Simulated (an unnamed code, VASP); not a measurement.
# Ge: VASP beside the unnamed code

```xyz
7
Lattice="3.1766 1.8340 4.0125 -3.1766 1.8340 4.0125 0.0000 -3.6680 4.0125" Properties=species:S:1:pos:R:3 pbc="T T T"
Ge    0.8755   -1.9631    5.4931
Ge    1.2623    1.7397    5.4931
Ge   -2.1378    0.2233    5.4931
Ge   -0.8755    1.9631    6.5444
Ge   -1.2623   -1.7397    6.5444
Ge    2.1378   -0.2233    6.5444
Ge    0.0000    0.0000    0.0000
```

Alike in both runs: task relaxation of cell and atoms; functional PBE; k mesh 3 × 3 × 3; occupations gaussian, width 0.1 eV; no spin polarisation.

|  | VASP | unnamed code |
| --- | --- | --- |
| version | VASP 6.6.1 | unnamed code |
| potentials or method | VASP PAW PBE potentials, release 64 (Ge_d) | scalar-relativistic, plane waves, PAW |
| plane-wave cutoff (eV) | 600 | 420 |
| valence electrons in the cell | 98 | 98 |

|  | VASP | unnamed code | unnamed code less VASP |
| --- | --- | --- | --- |
| gap on the k mesh at the Fermi level, each at its own relaxed structure (eV) | none | none | - |
| relaxed volume (Å³/atom) | 23.34 | 23.16 | -0.180 |
| relaxed length of the cell vector where the two differ most in proportion (Å) | 5.514 | 5.504 | -0.0093 |

A gap of «none» marks a metal or a gap that the smearing closes.

The k mesh is coarse, so the values compare programs but aren't converged. Noted on VASP's run: the volume moved by over 15 %.

Cost of the runs:

|  | VASP | unnamed code |
| --- | --- | --- |
| wall time | not given | 19 s |
| run on | 1 core | 1 thread |
| processor | AMD EPYC 9R45 (Zen 5) | Intel Xeon Platinum 8559C (Emerald Rapids) |
| launch command | `mpirun -np 1 vasp_std > vasp.out` | `dft run input.yaml --threads 1 --pin off --max-ram 2560MiB --backend cpu --events-out ev --progress --plain --runs-dir out` |

Each run was timed once on a host shared with other jobs, which can slow it. The unnamed code's time covers its whole relaxation, of 10 steps. The unnamed code was a development build. These times show the scale of the cost.
